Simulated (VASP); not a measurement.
# Ni (Fm-3m) in VASP: notebook

The runs below take Ni through single point, with LDA.

All numbers are computed with VASP 6.6.1; they aren't measurements. Logs are shortened: lines on timing, memory, paths and dates and some standing lists are left out, and cuts for length are marked.

### 1 The cell of the first run

Symmetry: Fm-3m, No. 225, cubic system. The conventional cell has a = 3.491 Å, b = 3.491 Å, c = 3.491 Å, α = 90.00°, β = 90.00°, γ = 90.00°. Within 3.3 Å of Ni (site symmetry m-3m) lie 12 Ni at 2.47 Å.

### 2 Single point, LDA, collinear spin, ferromagnetic start (10.64 Å³/atom)

Contents of INCAR:

```
SYSTEM = Ni
ALGO = Normal ; EDIFF = 1E-7
ENCUT = 520 ; ISIF = 2
ISMEAR = 0 ; ISPIN = 2
LASPH = .True. ; LCHARG = .True.
LELF = .True. ; LMAXMIX = 4
LORBIT = 11 ; LREAL = .False.
LVHAR = .True. ; LWAVE = .False.
MAGMOM = 0.625 ; NBANDS = 15
NELM = 150 ; NUPDOWN = 0.625
PREC = Accurate ; SIGMA = 0.15
```

Contents of KPOINTS:

```
k-points
0
Gamma
  24 24 24
  0 0 0
```

Contents of POSCAR:

```
Ni
1.0
    0.0000000000      1.7457037470      1.7457037470
    1.7457037470      0.0000000000      1.7457037470
    1.7457037470      1.7457037470      0.0000000000
Ni
1
Direct
    0.0000000000      0.0000000000      0.0000000000
```

Potentials or basis: VASP PAW LDA potentials, release 64 (Ni).

Launch:

```bash
> cat potpaw_LDA.64/Ni/POTCAR > POTCAR
> mpirun -np 1 vasp_std > vasp.out
```

OUTCAR:

```text
SYSTEM = Ni
   EDIFF = 1E-7
   ENCUT = 520
   ISIF = 2
   ISMEAR = 0
   ISPIN = 2
   LASPH = .True.
   LORBIT = 11
   LREAL = .False.
   NELM = 150
   NUPDOWN = 0.625
   PREC = Accurate

 ion  position               nearest neighbor table
   1  0.000  0.000  0.000-

  LATTYP: Found a face centered cubic cell.
 ALAT       =     3.4914074940

  Lattice vectors:

 A1 = (   0.0000000000,   1.7457037470,   1.7457037470)
 A2 = (   1.7457037470,   0.0000000000,   1.7457037470)
 A3 = (   1.7457037470,   1.7457037470,   0.0000000000)

Analysis of symmetry for initial positions (statically):
=====================================================================
 Subroutine PRICEL returns:
 Original cell was already a primitive cell.

 Routine SETGRP: Setting up the symmetry group for a
 face centered cubic supercell.

 Subroutine GETGRP returns: Found 48 space group operations
 (whereof 48 operations were pure point group operations)
 out of a pool of 48 trial point group operations.

The static configuration has the point symmetry O_h .

Analysis of symmetry for dynamics (positions and initial velocities):
=====================================================================
 Subroutine PRICEL returns:
 Original cell was already a primitive cell.

 Routine SETGRP: Setting up the symmetry group for a
 face centered cubic supercell.

 Subroutine GETGRP returns: Found 48 space group operations
 (whereof 48 operations were pure point group operations)
 out of a pool of 48 trial point group operations.

The dynamic configuration has the point symmetry O_h .

Analysis of structural, dynamic, and magnetic symmetry:
=====================================================================
 Subroutine PRICEL returns:
 Original cell was already a primitive cell.

 Routine SETGRP: Setting up the symmetry group for a
 face centered cubic supercell.

 Subroutine GETGRP returns: Found 48 space group operations
 (whereof 48 operations were pure point group operations)
 out of a pool of 48 trial point group operations.

The overall configuration has the point symmetry O_h .

 Subroutine INISYM returns: Found 48 space group operations
 (whereof 48 operations are pure point group operations),
 and found     1 'primitive' translations

----------------------------------------------------------------------------------------

                                     Primitive cell

  volume of cell :      10.6400

  direct lattice vectors                    reciprocal lattice vectors
     0.000000000  1.745703747  1.745703747    -0.286417441  0.286417441  0.286417441
     1.745703747  0.000000000  1.745703747     0.286417441 -0.286417441  0.286417441
     1.745703747  1.745703747  0.000000000     0.286417441  0.286417441 -0.286417441

  length of vectors
     2.468797915  2.468797915  2.468797915     0.496089560  0.496089560  0.496089560

  position of ions in fractional coordinates (direct lattice)
     0.000000000  0.000000000  0.000000000

  ion indices of the primitive-cell ions
   primitive index   ion index
                 1           1

----------------------------------------------------------------------------------------

 KPOINTS: k-points

Automatic generation of k-mesh.
 Grid dimensions read from file:
 generate k-points for:   24   24   24

 Generating k-lattice:

  Cartesian coordinates                     Fractional coordinates (reciprocal lattice)
    -0.011934060  0.011934060  0.011934060     0.041666667  0.000000000  0.000000000
     0.011934060 -0.011934060  0.011934060     0.000000000  0.041666667  0.000000000
     0.011934060  0.011934060 -0.011934060     0.000000000  0.000000000  0.041666667

  Length of vectors
     0.020670398  0.020670398  0.020670398

  Shift w.r.t. Gamma in fractional coordinates (k-lattice)
     0.000000000  0.000000000  0.000000000

 Subroutine IBZKPT returns following result:
 ===========================================

 Found    413 irreducible k-points:

 Following reciprocal coordinates:
            Coordinates               Weight
  0.000000  0.000000  0.000000      1.000000
  0.041667  0.000000  0.000000      8.000000
  0.083333  0.000000  0.000000      8.000000
  0.125000  0.000000  0.000000      8.000000
  0.166667  0.000000  0.000000      8.000000
  0.208333  0.000000  0.000000      8.000000
[... 16 lines left out ...]
  0.416667  0.041667  0.000000     24.000000
  0.458333  0.041667  0.000000     24.000000
 [... further k-points ...]
   k-points           NKPTS =    413   k-points in BZ     NKDIM =    413   number of bands    NBANDS=     15
   number of dos      NEDOS =    301   number of ions     NIONS =      1
   total plane-waves  NPLWV =   5832
   dimension x,y,z NGX =    18 NGY =   18 NGZ =   18
   dimension x,y,z NGXF=    36 NGYF=   36 NGZF=   36
   ions per type =               1
   NGX,Y,Z   is equivalent  to a cutoff of  12.12, 12.12, 12.12 a.u.
   NGXF,Y,Z  is equivalent  to a cutoff of  24.24, 24.24, 24.24 a.u.
 SYSTEM =  Ni
   PREC   = accura    normal or accurate (medium, high low for compatibility)
   ISTART =      0    job   : 0-new  1-cont  2-samecut
   ICHARG =      2    charge: 1-file 2-atom 10-const
   ISPIN  =      2    spin polarized calculation?
   LNONCOLLINEAR =      F non collinear calculations
   LSORBIT =      F    spin-orbit coupling
   LASPH  =      T    aspherical Exc in radial PAW
   ENCUT  =  520.0 eV  38.22 Ry    6.18 a.u.   4.59  4.59  4.59*2*pi/ulx,y,z
   NELM   =    150;   NELMIN=  2; NELMDL= -5     # of ELM steps
   EDIFF  = 0.1E-06   stopping-criterion for ELM
   LREAL  =      F    real-space projection
   EDIFFG = 0.1E-05   stopping-criterion for IOM
   NSW    =      0    number of steps for IOM
   IBRION =     -1    ionic relax: 0-MD 1-quasi-New 2-CG
   NFREE  =      0    steps in history (QN), initial steepest desc. (CG)
   ISIF   =      2    stress and relaxation
   ISYM   =      2    0-nonsym 1-usesym 2-fastsym
   POTIM  = 0.5000    time-step for ionic-motion
   TEBEG  =    0.0;   TEEND  =   0.0 temperature during run
   PSTRESS=    0.0 pullay stress
   NELECT =      10.0000    total number of electrons
   NUPDOWN=       0.6250    fix difference up-down
   EMIN   =  10.00;   EMAX   =-10.00  energy-range for DOS
   EFERMI =   0.00;   METHOD = LEGACY
   ISMEAR =     0;   SIGMA  =   0.15  broadening in eV -4-tet -1-fermi 0-gaus
   EFERMI_NEDOS =   21; number of points for ismear=-14 and -15
   IALGO  =     38    algorithm
   IMIX   =      4    mixing-type and parameters
     AMIX     =   0.40;   BMIX     =  1.00
     AMIX_MAG =   1.60;   BMIX_MAG =  1.00
  volume/ion in A,a.u.               =      10.64        71.80
  Fermi-wavevector in a.u.,A,eV,Ry     =   1.603594  3.030352 34.987547  2.571512
  Thomas-Fermi vector in A             =   2.700232
   LORBIT       =     11    0 simple, 1 ext, 2 COOP (PROOUT), +10 PAW based schemes
   GGA     = CA    functional components
   LHFCALC =     F    Hartree Fock is set to
   AEXX    =    0.0000 exact exchange contribution
   IVDW    =     0    specifies the selected vdW correction
   LEPSILON=     F    determine dielectric tensor
   LRPA    =     F    only Hartree local field effects (RPA)
 spin polarized calculation
 Gauss-broadening in eV      SIGMA  =   0.15
  energy-cutoff  :      520.00
  volume of cell :       10.64
 maximum number of plane-waves:       302
   NGX =  9   NGY =  9   NGZ =  9

 number of electron      10.0000006 magnetization       0.6250000

 Free energy of the ion-electron system (eV)
  ---------------------------------------------------
  ext. energy  EPLUGINS =         0.00000000
  ---------------------------------------------------
  free energy    TOTEN  =        -6.56177941 eV

  energy without entropy =       -6.54123585  energy(sigma->0) =       -6.55150763

 E-fermi :   9.3384     XC(G=0): -13.7456

 val. band max:        9.4070583685   @ k =   0.4167   0.3333   0.0833
 cond. band min:       9.3385225587   @ k =   0.3750   0.3750   0.0000
 fundamental gap:     -0.0685358098
 Fermi energy:         9.4203686775

 spin component 1

 k-point     1 :       0.0000    0.0000    0.0000
  band No.  band energies     occupation
      1       0.2049      1.00000
      2       6.9271      1.00000
      3       6.9271      1.00000
      4       6.9271      1.00000
      5       8.1139      1.00000
      6       8.1139      1.00000
      7      33.3170      0.00000
      8      37.2425      0.00000
      9      37.2425      0.00000
     10      37.2425      0.00000
     11      40.2769      0.00000
     12      40.2769      0.00000
     13      40.2769      0.00000
     14      43.4180      0.00000
     15      49.6400      0.00000
[... 397 lines left out ...]
 k-point    24 :       0.4583    0.0417    0.0000
  band No.  band energies     occupation
      1       4.4157      1.00000
      2       6.9093      1.00000
      3       6.9709      1.00000
      4       8.1310      1.00000
      5       8.8123      1.00000
      6       9.2302      0.96347
      7      15.9926      0.00000
      8      31.6329      0.00000
      9      33.3971      0.00000
     10      34.1042      0.00000
     11      37.9044      0.00000
     12      38.3976      0.00000
     13      43.9178      0.00000
     14      53.3647      0.00000
     15      55.1291      0.00000

 [... further k-points ...]

 spin component 2

 k-point     1 :       0.0000    0.0000    0.0000
  band No.  band energies     occupation
      1       0.2536      1.00000
      2       7.5604      1.00000
      3       7.5604      1.00000
      4       7.5604      1.00000
      5       8.7029      1.00000
      6       8.7029      1.00000
      7      33.3045      0.00000
      8      37.2991      0.00000
      9      37.2991      0.00000
     10      37.2991      0.00000
     11      40.4510      0.00000
     12      40.4510      0.00000
     13      40.4510      0.00000
     14      43.3994      0.00000
     15      49.8245      0.00000
[... 397 lines left out ...]
 k-point    24 :       0.4583    0.0417    0.0000
  band No.  band energies     occupation
      1       4.7846      1.00000
      2       7.4765      1.00000
      3       7.5474      1.00000
      4       8.4255      1.00000
      5       9.4837      0.08531
      6       9.7161      0.00018
      7      16.3413      0.00000
      8      31.6308      0.00000
      9      33.5281      0.00000
     10      34.2325      0.00000
     11      38.0270      0.00000
     12      38.5253      0.00000
     13      44.0999      0.00000
     14      53.6297      0.00000
     15      56.0540      0.00000

 [... further k-points ...]

------------------------ aborting loop because EDIFF is reached ----------------------------------------

  FORCE on cell =-STRESS in cart. coord.  units (eV):
  Direction    XX          YY          ZZ          XY          YZ          ZX
  --------------------------------------------------------------------------------------
  -------------------------------------------------------------------------------------
  Total       -0.8419311     -0.8419311     -0.8419311     -0.0000000     -0.0000000      0.0000000
  in kB     -126.7784723   -126.7784723   -126.7784723     -0.0000000     -0.0000000      0.0000000
  external PRESSURE =    -126.7784723 kB  Pullay stress =       0.0000000 kB

 VOLUME and BASIS-vectors are now :
 -----------------------------------------------------------------------------
  energy-cutoff  :      520.00
  volume of cell :       10.64
      direct lattice vectors                 reciprocal lattice vectors
     0.000000000  1.745703747  1.745703747    -0.286417441  0.286417441  0.286417441
     1.745703747  0.000000000  1.745703747     0.286417441 -0.286417441  0.286417441
     1.745703747  1.745703747  0.000000000     0.286417441  0.286417441 -0.286417441

 POSITION                                       TOTAL-FORCE (eV/Angst)
 -----------------------------------------------------------------------------------
      0.00000      0.00000      0.00000         0.000000      0.000000      0.000000
 -----------------------------------------------------------------------------------
    total drift:                                0.000000     -0.000000      0.000000

  FREE ENERGIE OF THE ION-ELECTRON SYSTEM (eV)
  ---------------------------------------------------
  free  energy   TOTEN  =        -6.5617794086 eV

  energy  without entropy=       -6.5412358522  energy(sigma->0) =       -6.55150763

 total charge

# of ion       s       p       d       tot
------------------------------------------
    1        0.509   0.517   8.334   9.360

 magnetization (x)

# of ion       s       p       d       tot
------------------------------------------
    1       -0.004  -0.017   0.649   0.628
```

Wall time 2 min (1 thread of Oxide Virtual Turin-like, shared host); peak memory 0.16 GiB.

What came out:

| Quantity | Value |
| --- | --- |
| Free energy | -6.5618 eV |
| Pressure | -12.7 GPa |
| Net moment | 0.62 μB per cell |
| Site moments | Ni +0.63 μB |
| Valence electrons inside the program's atomic spheres | Ni 9.36 |

Caveat: the cell stands under tension; the total moment is fixed, so each spin has its own Fermi level and the state may be an excited one.

### 3 Single point, LDA, collinear spin, ferromagnetic start (10.64 Å³/atom)

Contents of INCAR:

```
  PREC = Accurate
  ENCUT = 520
  EDIFF = 1E-6
  ISMEAR = 0
  SIGMA = 0.15
  LREAL = F
  LASPH = T
  NELM = 150
  ALGO = Normal
  ISIF = 2
  LWAVE = F
  LCHARG = F
  ISPIN = 2
  MAGMOM = 0.375
  LORBIT = 11
  NUPDOWN = 0.375
  LMAXMIX = 4
  NBANDS = 15
```

Contents of KPOINTS:

```
regular mesh
0
Gamma
  24 24 24
```

POSCAR is that of step 2.

Potentials or basis: VASP PAW LDA potentials, release 64 (Ni).

Launch:

```bash
> cat potpaw_LDA.64/Ni/POTCAR > POTCAR
> mpirun -np 1 vasp_std > vasp.out
```

It took 1.7 min on 1 thread of Oxide Virtual Turin-like, shared host; peak memory 0.16 GiB.

The run converged. Its results:

```yaml
Free_energy: -6.5488 eV
Pressure: -13.4 GPa
Net_moment: 0.38 μB per cell
Site_moments: Ni +0.38 μB
Valence_electrons_inside_the_program's_atomic_spheres: Ni 9.36
```

Caveat: the cell stands under tension; the total moment is fixed, so each spin has its own Fermi level and the state may be an excited one.
